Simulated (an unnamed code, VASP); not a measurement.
# One calculation of SiO2, two programs

File INCAR:

```
SYSTEM = SiO2
PREC     = Accurate       ! precision mode
ENCUT    = 520            ! plane-wave cutoff, eV
EDIFF    = 1E-7           ! SCF threshold, eV
ISMEAR   = 0              ! smearing method
SIGMA    = 0.01           ! smearing width, eV
LREAL    = .FALSE.        ! projectors in reciprocal space
LASPH    = .TRUE.         ! aspherical terms in the spheres
NELM     = 120            ! most SCF steps
ALGO     = Normal         ! electronic algorithm
ISIF     = 2              ! what is computed and relaxed
LWAVE    = .FALSE.        ! write WAVECAR
LCHARG   = .FALSE.        ! write CHGCAR
GGA      = PE             ! functional
IBRION   = 2              ! ionic algorithm
NSW      = 80             ! ionic steps
EDIFFG   = -0.002         ! ionic threshold
GGA_COMPAT= .FALSE.      
NELMIN   = 4
```

KPOINTS

```
Automatic mesh
0
G
  5 5 4
  0 0 0
```

Contents of POSCAR:

```
SiO2
1.0
    4.9135000000      0.0000000000      0.0000000000
   -2.4567500000      4.2552158000      0.0000000000
    0.0000000000      0.0000000000      5.4050000000
Si O
3 6
Direct
    0.4697300000      0.0000000000      0.6666666667
    0.0000000000      0.4697300000      0.3333333333
    0.5302700000      0.5302700000      0.0000000000
    0.4135400000      0.2675800000      0.7855800000
    0.7324200000      0.1459600000      0.4522466667
    0.8540400000      0.5864600000      0.1189133333
    0.2675800000      0.4135400000      0.2144200000
    0.1459600000      0.7324200000      0.5477533333
    0.5864600000      0.8540400000      0.8810866667
```

Input for the unnamed code:

```yaml
crystal:
  lattice:
    - [4.9135, 0.0, 0.0]
    - [-2.45675, 4.2552158, 0.0]
    - [0.0, 0.0, 5.405]
  atoms:
    - { symbol: Si, position: [0.46973, 0.0, 0.6666666667] }
    - { symbol: Si, position: [0.0, 0.46973, 0.3333333333] }
    - { symbol: Si, position: [0.53027, 0.53027, 0.0] }
    - { symbol: O, position: [0.41354, 0.26758, 0.78558] }
    - { symbol: O, position: [0.73242, 0.14596, 0.4522466667] }
    - { symbol: O, position: [0.85404, 0.58646, 0.1189133333] }
    - { symbol: O, position: [0.26758, 0.41354, 0.21442] }
    - { symbol: O, position: [0.14596, 0.73242, 0.5477533333] }
    - { symbol: O, position: [0.58646, 0.85404, 0.8810866667] }
scf:
  occupations: { method: fixed }
output:
  forces: true
  stress: true
  eigenvalues: true
kpoints:
  mp_grid: { grid: [5, 5, 4] }
hamiltonian:
  xc: pbe
relax:
  f_tol: 0.002
  max_steps: 60
```

Alike in both runs: task relaxation of the atoms; functional PBE; k mesh 5 × 5 × 4; no spin polarisation.

|  | VASP | unnamed code |
| --- | --- | --- |
| version | VASP 6.6.1 | unnamed code |
| potentials or method | VASP PAW PBE potentials, release 64 (Si, O) | scalar-relativistic, plane waves, PAW |
| plane-wave cutoff (eV) | 520 | 420 |
| occupations | gaussian, width 0.01 eV | fixed |
| valence electrons in the cell | 48 | 48 |

|  | VASP | unnamed code | unnamed code less VASP |
| --- | --- | --- | --- |
| gap on the k mesh at the Fermi level, each at its own relaxed structure (eV) | 5.86 | 5.86 | +0.001 |

The unnamed code's warnings: stress scf threshold loose.

Run times:

|  | unnamed code | VASP |
| --- | --- | --- |
| wall time | 14 s | not given |
| run on | 4 threads | 1 core |
| processor | Arm Neoverse V1 | Intel Xeon 8259CL |
| launch command | `dft run input.yaml --threads 4 --pin off --max-ram 16384MiB --backend cpu --events-out ev --progress --plain --runs-dir out` | `mpirun -np 1 vasp_std > vasp.out` |

Each time is that of a single run on a host shared with other jobs, which can slow it. The unnamed code's time covers its whole relaxation, of 7 steps. The unnamed code was a development build.
